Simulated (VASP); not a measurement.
# Ru (P6/mmm) in VASP: relaxation of cell and atoms with LDA

Aim: the relaxation of cell and atoms of Ru with LDA.

Everything below comes from runs of VASP 6.6.1. Logs are shortened: lines on timing, memory, paths and dates and some standing lists are left out, and cuts for length are marked.

## Step 1: The cell of the first run

Symmetry: P6/mmm, No. 191, hexagonal system. The conventional cell has a = 4.247 Å, b = 4.247 Å, c = 2.603 Å, α = 90.00°, β = 90.00°, γ = 120.00°. Ru (site symmetry 6/mmm) has 14 Ru at 2.60 to 2.78 Å within 3.4 Å. Within 3.2 Å of Ru (site symmetry -6m2) lie 11 Ru at 2.45 to 2.78 Å.

This isn't the form of Ru at room conditions, which is hcp.

## Step 2: Relaxation of cell and atoms, LDA

Contents of INCAR:

```
  PREC = Accurate
  ENCUT = 600
  EDIFF = 1E-6
  ISMEAR = -1
  SIGMA = 0.1
  LREAL = F
  LASPH = T
  NELM = 100
  ALGO = Normal
  ISIF = 3
  LWAVE = F
  LCHARG = F
  GGA = CA
  IBRION = 2
  NSW = 80
  EDIFFG = -0.01
```

Contents of KPOINTS:

```
regular mesh
0
Gamma
  9 9 12
```

Contents of POSCAR:

```
Ru
1.0
    4.2469224303      0.0000000000      0.0000000000
   -2.1234612151      3.6779427125      0.0000000000
    0.0000000000      0.0000000000      2.6033634498
Ru
3
Direct
    0.0000000000      0.0000000000      0.0000000000
    0.3333333333      0.6666666667      0.5000000000
    0.6666666667      0.3333333333      0.5000000000
```

Potentials or basis: VASP PAW LDA potentials, release 64 (Ru_pv).

Command:

```console
$ cat potpaw_LDA.64/Ru_pv/POTCAR > POTCAR
$ mpirun -np 1 vasp_std > vasp.out
```

OUTCAR:

```text
PREC = Accurate
   ENCUT = 600
   EDIFF = 1E-6
   ISMEAR = -1
   LREAL = F
   LASPH = T
   NELM = 100
   ISIF = 3
   GGA = CA
   IBRION = 2
   NSW = 80
   EDIFFG = -0.01

 ion  position               nearest neighbor table
   1  0.000  0.000  0.000-   2 2.78   3 2.78   2 2.78   3 2.78   2 2.78   2 2.78   3 2.78   3 2.78
                             3 2.78   3 2.78   2 2.78   2 2.78
   2  0.333  0.667  0.500-   3 2.45   3 2.45   3 2.45   1 2.78   1 2.78   1 2.78   1 2.78   1 2.78
                             1 2.78
   3  0.667  0.333  0.500-   2 2.45   2 2.45   2 2.45   1 2.78   1 2.78   1 2.78   1 2.78   1 2.78
                             1 2.78

  LATTYP: Found a hexagonal cell.
 ALAT       =     4.2469224303
 C/A-ratio  =     0.6130000000

  Lattice vectors:

 A1 = (   4.2469224303,   0.0000000000,   0.0000000000)
 A2 = (  -2.1234612151,   3.6779427125,   0.0000000000)
 A3 = (   0.0000000000,   0.0000000000,   2.6033634498)

Analysis of symmetry for initial positions (statically):
=====================================================================
 Subroutine PRICEL returns:
 Original cell was already a primitive cell.

 Routine SETGRP: Setting up the symmetry group for a
 hexagonal supercell.

 Subroutine GETGRP returns: Found 24 space group operations
 (whereof 24 operations were pure point group operations)
 out of a pool of 24 trial point group operations.

The static configuration has the point symmetry D_6h.

Analysis of symmetry for dynamics (positions and initial velocities):
=====================================================================
 Subroutine PRICEL returns:
 Original cell was already a primitive cell.

 Routine SETGRP: Setting up the symmetry group for a
 hexagonal supercell.

 Subroutine GETGRP returns: Found 24 space group operations
 (whereof 24 operations were pure point group operations)
 out of a pool of 24 trial point group operations.

The dynamic configuration has the point symmetry D_6h.

 Subroutine INISYM returns: Found 24 space group operations
 (whereof 24 operations are pure point group operations),
 and found     1 'primitive' translations

----------------------------------------------------------------------------------------

                                     Primitive cell

  volume of cell :      40.6644

  direct lattice vectors                    reciprocal lattice vectors
     4.246922430  0.000000000  0.000000000     0.235464626  0.135945565  0.000000000
    -2.123461215  3.677942713  0.000000000     0.000000000  0.271891130  0.000000000
     0.000000000  0.000000000  2.603363450     0.000000000  0.000000000  0.384118476

  length of vectors
     4.246922430  4.246922430  2.603363450     0.271891130  0.271891130  0.384118476

  position of ions in fractional coordinates (direct lattice)
     0.000000000  0.000000000  0.000000000
     0.333333333  0.666666667  0.500000000
     0.666666667  0.333333333  0.500000000

  ion indices of the primitive-cell ions
   primitive index   ion index
                 1           1
                 2           2
                 3           3

----------------------------------------------------------------------------------------

 KPOINTS: regular mesh

Automatic generation of k-mesh.
 Grid dimensions read from file:
 generate k-points for:    9    9   12

 Generating k-lattice:

  Cartesian coordinates                     Fractional coordinates (reciprocal lattice)
     0.026162736  0.015105063  0.000000000     0.111111111  0.000000000  0.000000000
     0.000000000  0.030210126  0.000000000     0.000000000  0.111111111  0.000000000
     0.000000000  0.000000000  0.032009873     0.000000000  0.000000000  0.083333333

  Length of vectors
     0.030210126  0.030210126  0.032009873

  Shift w.r.t. Gamma in fractional coordinates (k-lattice)
     0.000000000  0.000000000  0.000000000

 Subroutine IBZKPT returns following result:
 ===========================================

 Found     84 irreducible k-points:

 Following reciprocal coordinates:
            Coordinates               Weight
  0.000000  0.000000  0.000000      1.000000
  0.111111 -0.000000  0.000000      6.000000
  0.222222 -0.000000  0.000000      6.000000
  0.333333 -0.000000  0.000000      6.000000
  0.444444 -0.000000  0.000000      6.000000
  0.111111  0.111111  0.000000      6.000000
[... 16 lines left out ...]
  0.333333  0.222222  0.083333     24.000000
  0.333333  0.333333  0.083333      4.000000
 [... further k-points ...]
   k-points           NKPTS =     84   k-points in BZ     NKDIM =     84   number of bands    NBANDS=     25
   number of dos      NEDOS =    301   number of ions     NIONS =      3
   total plane-waves  NPLWV =  31104
   dimension x,y,z NGX =    36 NGY =   36 NGZ =   24
   dimension x,y,z NGXF=    72 NGYF=   72 NGZF=   48
   ions per type =               3
   NGX,Y,Z   is equivalent  to a cutoff of  14.09, 14.09, 15.33 a.u.
   NGXF,Y,Z  is equivalent  to a cutoff of  28.18, 28.18, 30.65 a.u.
 SYSTEM =  unknown system
   PREC   = accura    normal or accurate (medium, high low for compatibility)
   ISTART =      0    job   : 0-new  1-cont  2-samecut
   ICHARG =      2    charge: 1-file 2-atom 10-const
   ISPIN  =      1    spin polarized calculation?
   LNONCOLLINEAR =      F non collinear calculations
   LSORBIT =      F    spin-orbit coupling
   LASPH  =      T    aspherical Exc in radial PAW
   ENCUT  =  600.0 eV  44.10 Ry    6.64 a.u.   8.48  8.48  5.20*2*pi/ulx,y,z
   NELM   =    100;   NELMIN=  2; NELMDL= -5     # of ELM steps
   EDIFF  = 0.1E-05   stopping-criterion for ELM
   LREAL  =      F    real-space projection
   EDIFFG = -.1E-01   stopping-criterion for IOM
   NSW    =     80    number of steps for IOM
   IBRION =      2    ionic relax: 0-MD 1-quasi-New 2-CG
   NFREE  =      1    steps in history (QN), initial steepest desc. (CG)
   ISIF   =      3    stress and relaxation
   ISYM   =      2    0-nonsym 1-usesym 2-fastsym
   POTIM  = 0.5000    time-step for ionic-motion
   TEBEG  =    0.0;   TEEND  =   0.0 temperature during run
   PSTRESS=    0.0 pullay stress
   NELECT =      42.0000    total number of electrons
   NUPDOWN=      -1.0000    fix difference up-down
   EMIN   =  10.00;   EMAX   =-10.00  energy-range for DOS
   EFERMI =   0.00;   METHOD = LEGACY
   ISMEAR =    -1;   SIGMA  =   0.10  broadening in eV -4-tet -1-fermi 0-gaus
   EFERMI_NEDOS =   21; number of points for ismear=-14 and -15
   IALGO  =     38    algorithm
   IMIX   =      4    mixing-type and parameters
     AMIX     =   0.40;   BMIX     =  1.00
     AMIX_MAG =   1.60;   BMIX_MAG =  1.00
  volume/ion in A,a.u.               =      13.55        91.47
  Fermi-wavevector in a.u.,A,eV,Ry     =   1.654829  3.127174 37.259015  2.738460
  Thomas-Fermi vector in A             =   2.743030
   LORBIT       =      0    0 simple, 1 ext, 2 COOP (PROOUT), +10 PAW based schemes
   GGA     = CA    functional components
   LHFCALC =     F    Hartree Fock is set to
   AEXX    =    0.0000 exact exchange contribution
   IVDW    =     0    specifies the selected vdW correction
   LEPSILON=     F    determine dielectric tensor
   LRPA    =     F    only Hartree local field effects (RPA)
 conjugate gradient relaxation of ions
 non-spin polarized calculation
  energy-cutoff  :      600.00
  volume of cell :       40.66
 maximum number of plane-waves:      1402
 NGX is ok and might be reduce to    36

--------------------------------------- Ionic step        1  -------------------------------------------

 number of electron      42.0000000 magnetization

 Free energy of the ion-electron system (eV)
  ---------------------------------------------------
  ext. energy  EPLUGINS =         0.00000000
  ---------------------------------------------------
  free energy    TOTEN  =       -31.26594890 eV

  energy without entropy =      -31.15596796  energy(sigma->0) =      -31.21095843

------------------------ aborting loop because EDIFF is reached ----------------------------------------

  FORCE on cell =-STRESS in cart. coord.  units (eV):
  Direction    XX          YY          ZZ          XY          YZ          ZX
  --------------------------------------------------------------------------------------
  -------------------------------------------------------------------------------------
  Total       -1.7414634     -1.7414634      1.0573657     -0.0000000      0.0000000      0.0000000
  in kB      -68.6136990    -68.6136990     41.6602344     -0.0000000      0.0000000      0.0000000
  external PRESSURE =     -31.8557212 kB  Pullay stress =       0.0000000 kB
[... 207 lines left out ...]
  energy  without entropy=      -31.1831890957  energy(sigma->0) =      -31.23686450

--------------------------------------- Ionic step        7  -------------------------------------------

 number of electron      41.9999992 magnetization

 Free energy of the ion-electron system (eV)
  ---------------------------------------------------
  ext. energy  EPLUGINS =         0.00000000
  ---------------------------------------------------
  free energy    TOTEN  =       -31.29058967 eV

  energy without entropy =      -31.18313274  energy(sigma->0) =      -31.23686121

 E-fermi :  13.0787     XC(G=0): -14.4248

 val. band max:       13.0452617133   @ k =   0.3333   0.3333   0.2500
 cond. band min:      13.0931143500   @ k =   0.2222   0.2222   0.2500
 fundamental gap:      0.0478526368
 Fermi energy:        13.0786571941

 k-point     1 :       0.0000    0.0000    0.0000
  band No.  band energies     occupation
      1     -30.4663      2.00000
      2     -30.4663      2.00000
      3     -30.0340      2.00000
      4     -30.0340      2.00000
      5     -29.7061      2.00000
      6     -29.4104      2.00000
[... 661 lines left out ...]
     24      13.9768      0.00025
     25      14.5857      0.00000

 [... further k-points ...]

------------------------ aborting loop because EDIFF is reached ----------------------------------------

  FORCE on cell =-STRESS in cart. coord.  units (eV):
  Direction    XX          YY          ZZ          XY          YZ          ZX
  --------------------------------------------------------------------------------------
  -------------------------------------------------------------------------------------
  Total        0.0009877      0.0009877      0.0024001      0.0000000      0.0000000     -0.0000000
  in kB        0.0392365      0.0392365      0.0953458      0.0000000      0.0000000     -0.0000000
  external PRESSURE =       0.0579396 kB  Pullay stress =       0.0000000 kB
[... 18 lines left out ...]
  FREE ENERGIE OF THE ION-ELECTRON SYSTEM (eV)
  ---------------------------------------------------
  free  energy   TOTEN  =       -31.2905896715 eV

  energy  without entropy=      -31.1831327428  energy(sigma->0) =      -31.23686121

 reached required accuracy - stopping structural energy minimisation
```

Wall time 10 min (1 thread of AMD EPYC 7R43 (Zen 3), shared host); peak memory 0.19 GiB.

Results:

```
Free energy                           : -31.2906 eV
Relaxed volume                        : 13.44 Å³/atom
Relaxed cell                          : a = 4.203 Å, b = 4.203 Å, c = 2.636 Å, α = 90.00°, β = 90.00°, γ = 120.00°
Space group after relaxing (to 0.1 Å) : P6/mmm (No. 191)
Energy gained by relaxing             : 8.2 meV/atom
Ionic steps                           : 7
Pressure after relaxing               : 0.0 GPa
Band gap on the k mesh                : zero (bands 21 and 22 overlap by 2.58 eV)
```

The path:
| step | energy change (eV) | largest force (eV/Å) | pressure (GPa) | volume (Å³) |
| --- | --- | --- | --- | --- |
| 1 | 0.0000 | 0.0000 | -3.19 | 40.66 |
| 2 | 0.0476 | 0.0000 | 12.78 | 39.07 |
| 3 | -0.0216 | 0.0000 | 1.92 | 40.09 |
| 4 | -0.0181 | 0.0000 | -3.10 | 40.74 |
| 5 | -0.0246 | 0.0000 | -0.17 | 40.35 |
| 6 | -0.0246 | 0.0000 | 0.27 | 40.30 |
| 7 | -0.0246 | 0.0000 | 0.01 | 40.33 |

Final structure:
```cif
data_structure
_symmetry_space_group_name_H-M 'P 1'
_symmetry_Int_Tables_number 1
_cell_length_a 4.2033
_cell_length_b 4.2033
_cell_length_c 2.6359
_cell_angle_alpha 90.000
_cell_angle_beta 90.000
_cell_angle_gamma 120.000
_cell_volume 40.33
loop_
_atom_site_label
_atom_site_type_symbol
_atom_site_fract_x
_atom_site_fract_y
_atom_site_fract_z
_atom_site_occupancy
Ru1 Ru 0.00000 0.00000 0.00000 1
Ru2 Ru 0.33333 0.66667 0.50000 1
Ru3 Ru 0.66667 0.33333 0.50000 1
```

Levels at points of the mesh, in eV from the Fermi level:
```tsv
k point	band 17	band 18	band 19	band 20	band 21	band 22	band 23	band 24	band 25
(0.00, 0.00, 0.00)	-2.98	-2.26	-2.26	-1.52	-1.52	-1.41	-1.41	1.78	1.78
(0.00, 0.00, 0.50)	-2.24	-2.10	-2.10	0.70	0.70	1.42	1.42	2.60	3.64
```

The gap in the log of VASP goes by the Fermi energy; the results here count the filled bands.